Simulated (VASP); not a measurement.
# Si15SnC15 (a cell with a defect) (vacancy hop of C beside Sn): single point with PBE

Crystal: Si15SnC15 (a cell with a defect) (vacancy hop of C beside Sn).

```xyz
31
Lattice="6.1879 0.0000 0.0000 -3.0940 5.3589 0.0000 0.0000 0.0000 10.1288" Properties=species:S:1:pos:R:3 pbc="T T T"
Si    1.5490    0.8948    9.4575
Si   -0.1249   -0.1077    7.0764
Si    0.0674   -0.0235    1.8323
Si    0.0189    3.5775    9.4847
Si   -1.4919    4.5114    4.2798
Si   -1.6340    2.7580    7.0754
Si   -1.4110    2.6317    1.8397
Si    4.6577    0.9087    9.4792
Si    3.5058    1.7300    4.2804
Si    3.0602    0.0303    6.9236
Si    3.1606   -0.0126    1.8249
Si    3.1405    3.5541    9.6408
Si    1.3546    4.3654    4.3100
Si    1.5790    2.8103    7.0926
Si    1.6152    2.6259    1.8348
Sn    0.1168    1.6801    4.4351
C     1.4784    0.9139    7.4482
C     0.1158    1.7228    2.2813
C     0.0156    0.0012   -0.0360
C    -0.0359    3.6134    7.5506
C    -1.4653    4.4303    2.4082
C    -2.4915    3.2790    5.3345
C    -1.4784    2.6648    0.0021
C     4.5892    0.9408    7.5385
C     3.2195    1.7736    2.4204
C     3.0910    0.0414    5.0102
C     3.1099    0.0122   -0.0738
C     3.1279    3.5512    7.8948
C     1.5961    4.4172    2.4379
C     2.3883    3.9364    5.7363
C     1.5654    2.6689   -0.0370
```

```json
{"Program": "VASP 6.6.1", "Task": "single point", "Functional": "PBE", "Potentials or basis": "VASP PAW PBE potentials, release 64 (Si, Sn_d, C)", "Cutoff": "520 eV", "k mesh": "1 × 1 × 1", "Occupations": "fermi-dirac, width 0.01 eV", "Spin": "no spin polarisation"}
```

```json
{
  "Pressure": "8.5 GPa",
  "Largest force": "0.222 eV/Å",
  "Band gap on the k mesh": "1.70 eV"
}
```

Forces in eV/Å, atoms in the order of the input:
```
Si   0.006 -0.002  0.004
Si   0.003  0.032  0.040
Si  -0.002  0.018  0.009
Si   0.001 -0.010  0.000
Si  -0.139  0.024  0.049
Si  -0.007 -0.006  0.008
Si   0.004  0.008  0.007
Si  -0.009 -0.008  0.012
Si   0.051 -0.119 -0.034
Si   0.006 -0.009  0.003
Si  -0.013 -0.018  0.005
Si   0.006  0.001 -0.007
Si  -0.031 -0.038  0.002
Si   0.015  0.009 -0.004
Si   0.012  0.000 -0.001
Sn   0.036  0.077 -0.006
C    0.008  0.012  0.004
C    0.008  0.018  0.006
C   -0.008 -0.013  0.002
C    0.007 -0.015 -0.024
C   -0.032 -0.018  0.004
C   -0.044 -0.039  0.002
C   -0.011  0.004  0.001
C   -0.010  0.010  0.003
C    0.012 -0.018 -0.030
C   -0.028 -0.054  0.007
C   -0.004 -0.024 -0.015
C   -0.007  0.014 -0.006
C    0.014 -0.004 -0.005
C    0.142  0.164 -0.049
C    0.015  0.004  0.014
```

Stress tensor (GPa, compression positive):
```
 8.83 -3.65 -2.91
-3.65  3.54  1.59
-2.91  1.59 13.07
```

Levels at points of the mesh, in eV from the valence-band top:
```tsv
k point	band 63	band 64	band 65	band 66	band 67	band 68	band 69	band 70	band 71	band 72
(0.00, 0.00, 0.00)	-0.45	-0.34	-0.27	-0.11	0.00	1.70	2.07	2.13	2.72	3.00
```

Run time: 2.7 min on 1 thread of Intel Xeon 8259CL, with other jobs on the host, peak memory 0.42 GiB.

Caveat: the k points lie up to 1.17 Å⁻¹ apart; spin-orbit coupling is left out, which moves the levels of the heavy elements.
